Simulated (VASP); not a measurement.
# Si6Ru (P-62m) in VASP: single point with PBE

Aim: the single point of Si6Ru with PBE.

All numbers are computed with VASP 6.6.1; they aren't measurements. Logs are shortened: lines on timing, memory, paths and dates and some standing lists are left out, and cuts for length are marked.

### 1 The cell of the first run

It takes space group P-62m (No. 189, hexagonal). The conventional cell has a = 4.711 Å, b = 4.711 Å, c = 5.694 Å, α = 90.00°, β = 90.00°, γ = 120.00°. Si (site symmetry m) has 2 Ru at 2.39 to 3.38 Å and 8 Si at 2.44 to 3.26 Å within 3.4 Å. Within 3.2 Å of Ru (site symmetry -62m) lie 6 Si at 2.39 Å.

The cell was generated, and may not be a known phase.

### 2 Single point, PBE

Input file INCAR:

```
SYSTEM = Si6Ru
ALGO = Normal ; EDIFF = 1E-6
ENCUT = 500 ; GGA = PE
GGA_COMPAT = .False. ; ISIF = 2
ISMEAR = 0 ; LASPH = .True.
LCHARG = .True. ; LELF = .True.
LREAL = .False. ; LVHAR = .True.
LWAVE = .False. ; NBANDS = 28
NELM = 120 ; PREC = Accurate
SIGMA = 0.2
```

Input file KPOINTS:

```
k-points
0
Gamma
  4 4 3
  0 0 0
```

Input file POSCAR:

```
Si6Ru
1.0
    4.7110002269     -0.0000000030      0.0000000000
   -2.3555001109      4.0798458752      0.0000000000
    0.0000000000      0.0000000000      5.6935436921
Si Ru
6 1
Direct
    0.3718907222      0.0000000000      0.2140466804
    0.0000000000      0.3718907222      0.2140466804
    0.6281092778      0.6281092778      0.2140466804
    0.3718907222      0.0000000000      0.7859533196
    0.0000000000      0.3718907222      0.7859533196
    0.6281092778      0.6281092778      0.7859533196
    0.0000000000      0.0000000000      0.5000000000
```

Potentials or basis: VASP PAW PBE potentials, release 64 (Si, Ru_pv).

On the command line:

```bash
> cat potpaw_PBE.64/Si/POTCAR potpaw_PBE.64/Ru_pv/POTCAR > POTCAR
> mpirun -np 1 vasp_std > vasp.out
```

OUTCAR:

```text
SYSTEM = Si6Ru
   EDIFF = 1E-6
   ENCUT = 500
   GGA = PE
   ISIF = 2
   ISMEAR = 0
   LASPH = .True.
   LREAL = .False.
   NELM = 120
   PREC = Accurate

 ion  position               nearest neighbor table
   1  0.372  0.000  0.214-   7 2.39   4 2.44   2 2.58   2 2.58   3 2.58   3 2.58   3 3.03   2 3.03

   2  0.000  0.372  0.214-   7 2.39   5 2.44   1 2.58   1 2.58   3 2.58   3 2.58   3 3.03   1 3.03

   3  0.628  0.628  0.214-   7 2.39   6 2.44   1 2.58   2 2.58   1 2.58   2 2.58   2 3.03   1 3.03

   4  0.372  0.000  0.786-   7 2.39   1 2.44   5 2.58   5 2.58   6 2.58   6 2.58   6 3.03   5 3.03

   5  0.000  0.372  0.786-   7 2.39   2 2.44   4 2.58   4 2.58   6 2.58   6 2.58   6 3.03   4 3.03

   6  0.628  0.628  0.786-   7 2.39   3 2.44   4 2.58   5 2.58   4 2.58   5 2.58   5 3.03   4 3.03

   7  0.000  0.000  0.500-   3 2.39   6 2.39   5 2.39   2 2.39   1 2.39   4 2.39

  LATTYP: Found a hexagonal cell.
 ALAT       =     4.7110002269
 C/A-ratio  =     1.2085636633

  Lattice vectors:

 A1 = (   4.7110002269,  -0.0000000030,   0.0000000000)
 A2 = (  -2.3555001109,   4.0798458752,   0.0000000000)
 A3 = (   0.0000000000,   0.0000000000,   5.6935436921)

Analysis of symmetry for initial positions (statically):
=====================================================================
 Subroutine PRICEL returns:
 Original cell was already a primitive cell.

 Routine SETGRP: Setting up the symmetry group for a
 hexagonal supercell.

 Subroutine GETGRP returns: Found 12 space group operations
 (whereof 12 operations were pure point group operations)
 out of a pool of 24 trial point group operations.

The static configuration has the point symmetry D_3h.

Analysis of symmetry for dynamics (positions and initial velocities):
=====================================================================
 Subroutine PRICEL returns:
 Original cell was already a primitive cell.

 Routine SETGRP: Setting up the symmetry group for a
 hexagonal supercell.

 Subroutine GETGRP returns: Found 12 space group operations
 (whereof 12 operations were pure point group operations)
 out of a pool of 24 trial point group operations.

The dynamic configuration has the point symmetry D_3h.

 Subroutine INISYM returns: Found 12 space group operations
 (whereof 12 operations are pure point group operations),
 and found     1 'primitive' translations

----------------------------------------------------------------------------------------

                                     Primitive cell

  volume of cell :     109.4308

  direct lattice vectors                    reciprocal lattice vectors
     4.711000227 -0.000000003  0.000000000     0.212269147  0.122553649  0.000000000
    -2.355500111  4.079845875  0.000000000     0.000000000  0.245107298  0.000000000
     0.000000000  0.000000000  5.693543692     0.000000000  0.000000000  0.175637539

  length of vectors
     4.711000227  4.711000227  5.693543692     0.245107298  0.245107298  0.175637539

  position of ions in fractional coordinates (direct lattice)
     0.371890722  1.000000000  0.214046680
     0.000000000  0.371890722  0.214046680
     0.628109278  0.628109278  0.214046680
     0.371890722  1.000000000  0.785953320
     0.000000000  0.371890722  0.785953320
     0.628109278  0.628109278  0.785953320
     0.000000000  0.000000000  0.500000000

  ion indices of the primitive-cell ions
   primitive index   ion index
                 1           1
                 2           2
                 3           3
                 4           4
                 5           5
                 6           6
                 7           7

----------------------------------------------------------------------------------------

 KPOINTS: k-points

Automatic generation of k-mesh.
 Grid dimensions read from file:
 generate k-points for:    4    4    3

 Generating k-lattice:

  Cartesian coordinates                     Fractional coordinates (reciprocal lattice)
     0.053067287  0.030638412  0.000000000     0.250000000  0.000000000  0.000000000
     0.000000000  0.061276825  0.000000000    -0.000000000  0.250000000  0.000000000
     0.000000000  0.000000000  0.058545846     0.000000000  0.000000000  0.333333333

  Length of vectors
     0.061276825  0.061276825  0.058545846

  Shift w.r.t. Gamma in fractional coordinates (k-lattice)
     0.000000000  0.000000000  0.000000000

 Subroutine IBZKPT returns following result:
 ===========================================

 Found      8 irreducible k-points:

 Following reciprocal coordinates:
            Coordinates               Weight
  0.000000  0.000000  0.000000      1.000000
  0.250000  0.000000  0.000000      6.000000
  0.500000  0.000000  0.000000      3.000000
  0.250000  0.250000  0.000000      6.000000
  0.000000  0.000000  0.333333      2.000000
  0.250000  0.000000  0.333333     12.000000
  0.500000  0.000000  0.333333      6.000000
  0.250000  0.250000  0.333333     12.000000
   k-points           NKPTS =      8   k-points in BZ     NKDIM =      8   number of bands    NBANDS=     28
   number of dos      NEDOS =    301   number of ions     NIONS =      7
   total plane-waves  NPLWV =  54432
   dimension x,y,z NGX =    36 NGY =   36 NGZ =   42
   dimension x,y,z NGXF=    72 NGYF=   72 NGZF=   84
   ions per type =               6   1
   NGX,Y,Z   is equivalent  to a cutoff of  12.70, 12.70, 12.26 a.u.
   NGXF,Y,Z  is equivalent  to a cutoff of  25.41, 25.41, 24.53 a.u.
 SYSTEM =  Si6Ru
   PREC   = accura    normal or accurate (medium, high low for compatibility)
   ISTART =      0    job   : 0-new  1-cont  2-samecut
   ICHARG =      2    charge: 1-file 2-atom 10-const
   ISPIN  =      1    spin polarized calculation?
   LNONCOLLINEAR =      F non collinear calculations
   LSORBIT =      F    spin-orbit coupling
   LASPH  =      T    aspherical Exc in radial PAW
   ENCUT  =  500.0 eV  36.75 Ry    6.06 a.u.   8.59  8.59 10.38*2*pi/ulx,y,z
   NELM   =    120;   NELMIN=  2; NELMDL= -5     # of ELM steps
   EDIFF  = 0.1E-05   stopping-criterion for ELM
   LREAL  =      F    real-space projection
[... 7 lines left out ...]
   TEBEG  =    0.0;   TEEND  =   0.0 temperature during run
   PSTRESS=    0.0 pullay stress
   NELECT =      38.0000    total number of electrons
   NUPDOWN=      -1.0000    fix difference up-down
   EMIN   =  10.00;   EMAX   =-10.00  energy-range for DOS
   EFERMI =   0.00;   METHOD = LEGACY
   ISMEAR =     0;   SIGMA  =   0.20  broadening in eV -4-tet -1-fermi 0-gaus
   EFERMI_NEDOS =   21; number of points for ismear=-14 and -15
   IALGO  =     38    algorithm
   IMIX   =      4    mixing-type and parameters
     AMIX     =   0.40;   BMIX     =  1.00
     AMIX_MAG =   1.60;   BMIX_MAG =  1.00
  volume/ion in A,a.u.               =      15.63       105.50
  Fermi-wavevector in a.u.,A,eV,Ry     =   1.150684  2.174478 18.015125  1.324074
  Thomas-Fermi vector in A             =   2.287347
   LORBIT       =      0    0 simple, 1 ext, 2 COOP (PROOUT), +10 PAW based schemes
   GGA     = PE    functional components
   LHFCALC =     F    Hartree Fock is set to
   AEXX    =    0.0000 exact exchange contribution
   IVDW    =     0    specifies the selected vdW correction
   LEPSILON=     F    determine dielectric tensor
   LRPA    =     F    only Hartree local field effects (RPA)
 non-spin polarized calculation
 Gauss-broadening in eV      SIGMA  =   0.20
  energy-cutoff  :      500.00
  volume of cell :      109.43
 maximum number of plane-waves:      2801
 NGX is ok and might be reduce to    36

 number of electron      38.0000009 magnetization

 Free energy of the ion-electron system (eV)
  ---------------------------------------------------
  ext. energy  EPLUGINS =         0.00000000
  ---------------------------------------------------
  free energy    TOTEN  =       -40.87379082 eV

  energy without entropy =      -40.80000277  energy(sigma->0) =      -40.83689680

 E-fermi :   9.3359     XC(G=0): -11.0527

 val. band max:        9.2206524158   @ k =   0.0000   0.0000   0.0000
 cond. band min:       9.3449261361   @ k =   0.2500   0.2500   0.3333
 fundamental gap:      0.1242737202
 Fermi energy:         9.3358905872

 k-point     1 :       0.0000    0.0000    0.0000
  band No.  band energies     occupation
      1     -33.5120      2.00000
      2     -33.3804      2.00000
      3     -33.3804      2.00000
      4      -4.1806      2.00000
      5      -0.8017      2.00000
      6       2.4589      2.00000
[... 20 lines left out ...]
     27      12.9349      0.00000
     28      13.5672      0.00000

 k-point     2 :       0.2500    0.0000    0.0000
  band No.  band energies     occupation
      1     -33.5119      2.00000
      2     -33.3810      2.00000
      3     -33.3806      2.00000
      4      -3.6437      2.00000
      5      -0.3798      2.00000
      6       0.5197      2.00000
[... 20 lines left out ...]
     27      13.9931      0.00000
     28      14.2994      0.00000

 k-point     3 :       0.5000    0.0000    0.0000
  band No.  band energies     occupation
      1     -33.5118      2.00000
      2     -33.3815      2.00000
      3     -33.3808      2.00000
      4      -2.3076      2.00000
      5      -1.7453      2.00000
      6       0.4605      2.00000
[... 20 lines left out ...]
     27      14.0603      0.00000
     28      14.1284      0.00000

 k-point     4 :       0.2500    0.2500    0.0000
  band No.  band energies     occupation
      1     -33.5118      2.00000
      2     -33.3813      2.00000
      3     -33.3809      2.00000
      4      -2.6050      2.00000
      5      -0.7682      2.00000
      6       0.0414      2.00000
[... 20 lines left out ...]
     27      14.1461      0.00000
     28      14.4698      0.00000

 k-point     5 :       0.0000    0.0000    0.3333
  band No.  band energies     occupation
      1     -33.5120      2.00000
      2     -33.3804      2.00000
      3     -33.3804      2.00000
      4      -3.8246      2.00000
      5      -1.9171      2.00000
      6       3.2594      2.00000
[... 20 lines left out ...]
     27      13.9145      0.00000
     28      15.3274      0.00000

 k-point     6 :       0.2500    0.0000    0.3333
  band No.  band energies     occupation
      1     -33.5119      2.00000
      2     -33.3810      2.00000
      3     -33.3806      2.00000
      4      -3.3137      2.00000
      5      -1.3983      2.00000
      6       0.7817      2.00000
[... 20 lines left out ...]
     27      13.7075      0.00000
     28      14.4563      0.00000

 k-point     7 :       0.5000    0.0000    0.3333
  band No.  band energies     occupation
      1     -33.5118      2.00000
      2     -33.3815      2.00000
      3     -33.3807      2.00000
      4      -2.1226      2.00000
      5      -1.3505      2.00000
      6      -0.0991      2.00000
[... 20 lines left out ...]
     27      13.1030      0.00000
     28      13.2997      0.00000

 k-point     8 :       0.2500    0.2500    0.3333
  band No.  band energies     occupation
      1     -33.5118      2.00000
      2     -33.3813      2.00000
      3     -33.3810      2.00000
      4      -2.3359      2.00000
      5      -0.5620      2.00000
      6      -0.4152      2.00000
[... 20 lines left out ...]
     27      14.0919      0.00000
     28      14.1449      0.00000

------------------------ aborting loop because EDIFF is reached ----------------------------------------

  FORCE on cell =-STRESS in cart. coord.  units (eV):
  Direction    XX          YY          ZZ          XY          YZ          ZX
  --------------------------------------------------------------------------------------
  -------------------------------------------------------------------------------------
  Total        0.0815769      0.0815769     -0.3982677     -0.0000000     -0.0000000      0.0000000
  in kB        1.1943687      1.1943687     -5.8310421     -0.0000000     -0.0000000      0.0000000
  external PRESSURE =      -1.1474349 kB  Pullay stress =       0.0000000 kB

 VOLUME and BASIS-vectors are now :
 -----------------------------------------------------------------------------
  energy-cutoff  :      500.00
  volume of cell :      109.43
      direct lattice vectors                 reciprocal lattice vectors
     4.711000227 -0.000000003  0.000000000     0.212269147  0.122553649  0.000000000
    -2.355500111  4.079845875  0.000000000     0.000000000  0.245107298  0.000000000
     0.000000000  0.000000000  5.693543692     0.000000000  0.000000000  0.175637539

 POSITION                                       TOTAL-FORCE (eV/Angst)
 -----------------------------------------------------------------------------------
      1.75198     -0.00000      1.21868        -0.003054      0.000000     -0.024026
     -0.87599      1.51726      1.21868         0.001527     -0.002645     -0.024026
      1.47951      2.56259      1.21868         0.001527      0.002645     -0.024026
      1.75198     -0.00000      4.47486        -0.003054      0.000000      0.024026
     -0.87599      1.51726      4.47486         0.001527     -0.002645      0.024026
      1.47951      2.56259      4.47486         0.001527      0.002645      0.024026
      0.00000      0.00000      2.84677         0.000000     -0.000000     -0.000000
 -----------------------------------------------------------------------------------
    total drift:                                0.000000      0.000001      0.000000

  FREE ENERGIE OF THE ION-ELECTRON SYSTEM (eV)
  ---------------------------------------------------
  free  energy   TOTEN  =       -40.8737908230 eV

  energy  without entropy=      -40.8000027721  energy(sigma->0) =      -40.83689680
```

Run time: 22 s. Hardware: 1 thread of Intel Xeon 8481C, shared host; peak memory 0.22 GiB.

What came out:

| Quantity | Value |
| --- | --- |
| Free energy | -40.8738 eV |
| Pressure | -0.1 GPa |
| Largest force | 0.024 eV/Å |
| Band gap on the k mesh | zero (bands 19 and 20 overlap by 1.87 eV) |

Forces in eV/Å, atoms in the order of the input:
```
Si  -0.003  0.000 -0.024
Si   0.002 -0.003 -0.024
Si   0.002  0.003 -0.024
Si  -0.003  0.000  0.024
Si   0.002 -0.003  0.024
Si   0.002  0.003  0.024
Ru   0.000  0.000  0.000
```

Stress tensor (GPa, compression positive):
```
 0.12  0.00  0.00
 0.00  0.12  0.00
 0.00  0.00 -0.58
```

Caveat: the k points lie up to 0.39 Å⁻¹ apart, too coarse for converged energies and pressures of a metal.

The gap in the log of VASP goes by the Fermi energy; the results here count the filled bands.